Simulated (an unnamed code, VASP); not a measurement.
**NaB12: VASP beside the unnamed code**

```
CELL_PARAMETERS angstrom
0.00000 3.73956 3.73956
3.73956 0.00000 3.73956
3.73956 3.73956 0.00000
ATOMIC_POSITIONS crystal
Na 0.00000 0.00000 0.00000
B 0.83634 0.16366 0.50000
B 0.16366 0.83634 0.50000
B 0.50000 0.83634 0.16366
B 0.16366 0.50000 0.50000
B 0.50000 0.50000 0.83634
B 0.50000 0.50000 0.16366
B 0.50000 0.83634 0.50000
B 0.16366 0.50000 0.83634
B 0.83634 0.50000 0.50000
B 0.50000 0.16366 0.50000
B 0.83634 0.50000 0.16366
B 0.50000 0.16366 0.83634
```

Change from the starting cell: species swapped into the GdB12 type (Fm-3m, No. 225).

Alike in both runs: functional PBE; k mesh 10 × 10 × 10; occupations gaussian, width 0.1 eV; no spin polarisation.

The unnamed code relaxed the structure, and its values are those at the end. VASP's run is a single point on that final structure, the one shown.

|  | VASP | unnamed code |
| --- | --- | --- |
| version | VASP 6.6.1 | unnamed code |
| potentials or method | VASP PAW PBE potentials, release 64 (Na_pv, B) | scalar-relativistic, plane waves, PAW |
| plane-wave cutoff (eV) | 520 | 420 |
| valence electrons in the cell | 43 | 45 |

|  | VASP | unnamed code | unnamed code less VASP |
| --- | --- | --- | --- |
| gap on the k mesh at the Fermi level (eV) | none | none | - |
| pressure (GPa) | 0.1 | 0.0 | -0.03 |

A gap of «none» marks a metal or a gap that the smearing closes. VASP's potentials hold 43 valence electrons a cell and the unnamed code's 45, so a difference there can come from the potentials and not from the codes.

Run times:

- unnamed code: 32 s of wall time on 1 thread of an Arm Neoverse V2, started by `dft run input.yaml --threads 1 --pin off --max-ram 2560MiB --backend cpu --events-out ev --progress --plain --runs-dir out`.

Each time is that of a single run on a shared host, so it is rough. The unnamed code's time covers its whole relaxation, of 4 steps. The unnamed code was a development build. These times show the scale of the cost.
